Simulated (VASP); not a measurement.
**ZrO2: single point with PBE**

Crystal: ZrO2.

```
Zr O
1.0
     1.74308   -3.86927    0.00000
     1.74308    3.86927    0.00000
     0.00000    0.00000    5.43445
Zr O
2 4
Direct
  0.62181 0.37819 0.75000
  0.37819 0.62181 0.25000
  0.00000 0.00000 0.00000
  0.00000 0.00000 0.50000
  0.30686 0.69314 0.75000
  0.69314 0.30686 0.25000
```

- Program: VASP 6.6.1
- Task: single point
- Functional: PBE
- Potentials or basis: VASP PAW PBE potentials, release 64 (Zr_sv, O)
- Cutoff: 600 eV
- k mesh: 8 × 8 × 5
- Occupations: fermi-dirac, width 0.05 eV
- Spin: no spin polarisation

```yaml
Pressure: -30.3 GPa
Largest_force: 0.959 eV/Å
Band_gap_on_the_k_mesh: 0.81 eV
```

Forces on the atoms (eV/Å):
```
Zr   0.000  0.913  0.000
Zr   0.000 -0.913  0.000
O    0.000  0.000  0.000
O    0.000  0.000  0.000
O    0.000  0.959  0.000
O    0.000 -0.959  0.000
```

Stress tensor (GPa, compression positive):
```
-49.60   0.00   0.00
  0.00 -25.94   0.00
  0.00   0.00 -15.44
```

Levels at points of the mesh, in eV from the valence-band top:
| k point | band 22 | band 23 | band 24 | band 25 | band 26 | band 27 |
| --- | --- | --- | --- | --- | --- | --- |
| (0.00, 0.00, 0.00) | -1.42 | -0.79 | -0.31 | 0.81 | 0.98 | 1.88 |
| (0.50, 0.00, 0.00) | -1.56 | -0.80 | -0.58 | 2.41 | 2.59 | 2.87 |
| (0.50, 0.50, 0.00) | -1.91 | -1.50 | 0.00 | 0.81 | 1.83 | 2.22 |

Run time: 4 min on 1 thread of AMD EPYC 7R13 Processor (Zen 3), with other jobs on the host, peak memory 0.29 GiB.

Caveat: the cell stands under tension; an odd mesh through Γ misses points on the zone boundary, where band edges can lie.
